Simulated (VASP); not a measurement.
Here is a VASP 6.6.1 calculation.

The input INCAR:

```
SYSTEM = SiHC
  PREC = Accurate
  ENCUT = 600
  EDIFF = 1E-6
  ISMEAR = 0
  SIGMA = 0.1
  LREAL = .FALSE.
  LASPH = .TRUE.
  NELM = 120
  ALGO = Normal
  ISIF = 2
  LWAVE = .FALSE.
  LCHARG = .FALSE.
  GGA = PE
  NBANDS = 12
  GGA_COMPAT = .FALSE.
```

Contents of KPOINTS:

```
Automatic mesh
0
G
  6 6 6
  0 0 0
```

POSCAR

```
SiHC
1.0
    3.0227896331      0.0000000000      0.0000000000
   -1.5113948165      2.6178126126      0.0000000000
    0.0000000000      0.0000000000      2.6381383054
Si H C
1 1 1
Direct
    0.3333333333      0.6666666667      0.5000000000
    0.6666666667      0.3333333333      0.5000000000
    0.0000000000      0.0000000000      0.0000000000
```

Potentials or basis: VASP PAW PBE potentials, release 64 (Si, H, C).

Run with:

```bash
$ cat potpaw_PBE.64/Si/POTCAR potpaw_PBE.64/H/POTCAR potpaw_PBE.64/C/POTCAR > POTCAR
$ mpirun -np 1 vasp_std > vasp.out
```

Question: Predict the pressure.

Answer: 0.0 GPa.

Question: What does it give for the band gap on the k mesh?

Answer: Zero (an odd number of electrons rules out a gap without spin polarisation).

Stress tensor (GPa, compression positive):
```
 0.12  0.00  0.00
 0.00  0.12  0.00
 0.00  0.00 -0.29
```

Caveat: the k points lie up to 0.40 Å⁻¹ apart, too coarse for converged energies and pressures of a metal; an odd number of electrons without spin polarisation forces a metal; a magnetic or distorted state may lie lower.

Timing: the PBE single point behind this (3 atoms in its input) needed 4.3 s (wall time) on one MPI rank of Intel Xeon (Emerald Rapids). The host was shared with other jobs.
